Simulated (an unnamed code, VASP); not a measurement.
Two plane-wave programs on InBiO

The input INCAR:

```
SYSTEM = InBiO
PREC     = Accurate       ! precision mode
ENCUT    = 1340           ! plane-wave cutoff, eV
EDIFF    = 1E-7           ! SCF threshold, eV
ISMEAR   = 0              ! smearing method
SIGMA    = 0.1            ! smearing width, eV
LREAL    = .FALSE.        ! projectors in reciprocal space
LASPH    = .TRUE.         ! aspherical terms in the spheres
NELM     = 120            ! most SCF steps
ALGO     = Normal         ! electronic algorithm
ISIF     = 3              ! what is computed and relaxed
LWAVE    = .FALSE.        ! write WAVECAR
LCHARG   = .FALSE.        ! write CHGCAR
GGA      = PE             ! functional
IBRION   = 2              ! ionic algorithm
NSW      = 90             ! ionic steps
EDIFFG   = -0.04          ! ionic threshold
GGA_COMPAT= .FALSE.      
NELMIN   = 4
```

File KPOINTS:

```
regular mesh
0
G
  6 6 4
  0 0 0
```

The input POSCAR:

```
InBiO
1.0
    4.4527030300      0.0000000000      0.0000000000
   -2.2263515100      3.8561539400      0.0000000000
    0.0000000000      0.0000000000      4.4086072600
In Bi O
1 1 1
Direct
    0.0000000000      0.0000000000      0.5000000000
    0.3333333300      0.6666666700      0.0000000000
    0.6666666700      0.3333333300      0.5000000000
```

Input for the unnamed code:

```yaml
crystal:
  lattice:
    - [4.45270303, 0.0, 0.0]
    - [-2.22635151, 3.85615394, 0.0]
    - [0.0, 0.0, 4.40860726]
  atoms:
    - { symbol: In, position: [0.0, 0.0, 0.5] }
    - { symbol: Bi, position: [0.33333333, 0.66666667, 0.0] }
    - { symbol: O, position: [0.66666667, 0.33333333, 0.5] }
basis:
  ecutwfc: 420
kpoints:
  mp_grid: { grid: [6, 6, 4] }
hamiltonian:
  xc: pbe
scf:
  occupations: { method: gaussian, width: 0.1 }
  lower_state_search: "off"
output:
  forces: true
  stress: true
  eigenvalues: true
relax:
  adjacent_minimum: "off"
  f_tol: 0.04
  max_steps: 70
  cell: { stress_tol: 0.4 }
```

Change from the starting cell: species swapped into the CaCuSi type (P-6m2, No. 187).

Alike in both runs: task relaxation of cell and atoms; functional PBE; k mesh 6 × 6 × 4; occupations gaussian, width 0.1 eV; no spin polarisation.

|  | VASP | unnamed code |
| --- | --- | --- |
| version | VASP 6.6.1 | unnamed code |
| potentials or method | VASP PAW PBE potentials, release 64 (In_d, Bi_d, O_h) | scalar-relativistic, plane waves, PAW |
| plane-wave cutoff (eV) | 1340 | 420 |
| valence electrons in the cell | 34 | 34 |

```csv
,VASP,unnamed code,unnamed code less VASP
"gap on the k mesh at the Fermi level, each at its own relaxed structure (eV)",none,none,-
relaxed volume (Å³/atom),22.76,22.77,+0.006
relaxed length of the cell vector where the two differ most in proportion (Å),5.981,5.989,+0.0074
```

A gap of «none» marks a metal or a gap that the smearing closes.

Spin-orbit coupling is off throughout.

Time and hardware:

- unnamed code: 67 s of wall time on 1 thread of an Arm Neoverse V1, started by `dft run input.yaml --threads 1 --pin off --max-ram 2560MiB --backend cpu --events-out ev --progress --plain --runs-dir out`.

Each time is that of a single run on a host shared with other jobs, which can slow it. The unnamed code's time covers its whole relaxation, of 17 steps. The unnamed code was a development build. These times show the scale of the cost.
